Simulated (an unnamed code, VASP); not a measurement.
## One calculation of ScPt, two programs

The input INCAR:

```
SYSTEM = ScPt
PREC     = Accurate       ! precision mode
ENCUT    = 520            ! plane-wave cutoff, eV
EDIFF    = 1E-8           ! SCF threshold, eV
ISMEAR   = -1             ! smearing method
SIGMA    = 0.05           ! smearing width, eV
LREAL    = .False.        ! projectors in reciprocal space
LASPH    = .True.         ! aspherical terms in the spheres
NELM     = 60             ! most SCF steps
ALGO     = Normal         ! electronic algorithm
ISIF     = 2              ! what is computed and relaxed
LWAVE    = .False.        ! write WAVECAR
LCHARG   = .False.        ! write CHGCAR
GGA      = CA             ! functional
LEFG     = .True.       
NBANDS   = 18             ! bands
```

Contents of KPOINTS:

```
regular mesh
0
Gamma
  10 10 10
  0 0 0
```

File POSCAR:

```
ScPt
1.0
    3.2700000000      0.0163500000      0.0163500000
    0.0163500000      3.2700000000      0.0163500000
    0.0163500000      0.0163500000      3.2700000000
Sc Pt
1 1
Direct
    0.5000000000      0.5000000000      0.5000000000
    0.0000000000      0.0000000000      0.0000000000
```

Input for the unnamed code:

```yaml
crystal:
  lattice:
    - [3.27, 0.01635, 0.01635]
    - [0.01635, 3.27, 0.01635]
    - [0.01635, 0.01635, 3.27]
  atoms:
    - { symbol: Sc, position: [0.5, 0.5, 0.5] }
    - { symbol: Pt, position: [0.0, 0.0, 0.0] }
kpoints:
  mp_grid: { grid: [10, 10, 10] }
scf:
  occupations: { method: fermi_dirac, width: 0.05 }
hamiltonian:
  xc: lda
  pseudopotentials: { kind: paw }
output:
  forces: true
  stress: true
  eigenvalues: true
  efg: { contact_densities: true }
```

Change from the starting cell: equal xy, yz and zx shear strains of +1 %, PAW files.

Alike in both runs: task electric field gradients; functional LDA; k mesh 10 × 10 × 10; occupations fermi-dirac, width 0.05 eV; no spin polarisation.

```csv
,VASP,unnamed code
version,VASP 6.6.1,unnamed code
potentials or method,"VASP PAW LDA potentials, release 64 (Sc_sv, Pt)","PAW with the unnamed code's default frozen-core files, scalar-relativistic"
plane-wave cutoff (eV),520,420
valence electrons in the cell,21,29
```

```csv
,VASP,unnamed code,unnamed code less VASP
pressure (GPa),-4.8,-5.4,-0.61
"traceless stress, the component that is largest in VASP (GPa)",-0.48,-0.46,+0.015
size of Vzz on the site where it differs most (V/Å²),10.9,17.1,+6.22
```

LDA's correlation is that of Perdew and Zunger in VASP and of Perdew and Wang (1992) in the unnamed code. VASP's potentials hold 21 valence electrons a cell and the unnamed code's 29, so a difference there can come from the potentials and not from the codes.

Neither program's run includes spin-orbit coupling.

Cost of the runs:

|  | unnamed code | VASP |
| --- | --- | --- |
| wall time | 3.2 s | not given |
| run on | 1 thread | 1 core |
| processor | Intel Xeon 6975P-C (Granite Rapids) | AMD EPYC 9R45 (Zen 5) |
| launch command | `dft run input.yaml --threads 1 --pin off --max-ram 3072MiB --backend cpu --events-out ev --progress --plain --runs-dir out` | `mpirun -np 1 vasp_std > vasp.out` |

Each run was timed once on a host shared with other jobs, which can slow it. A time includes anything else that the run computed. The unnamed code was a development build. These times show the scale of the cost.
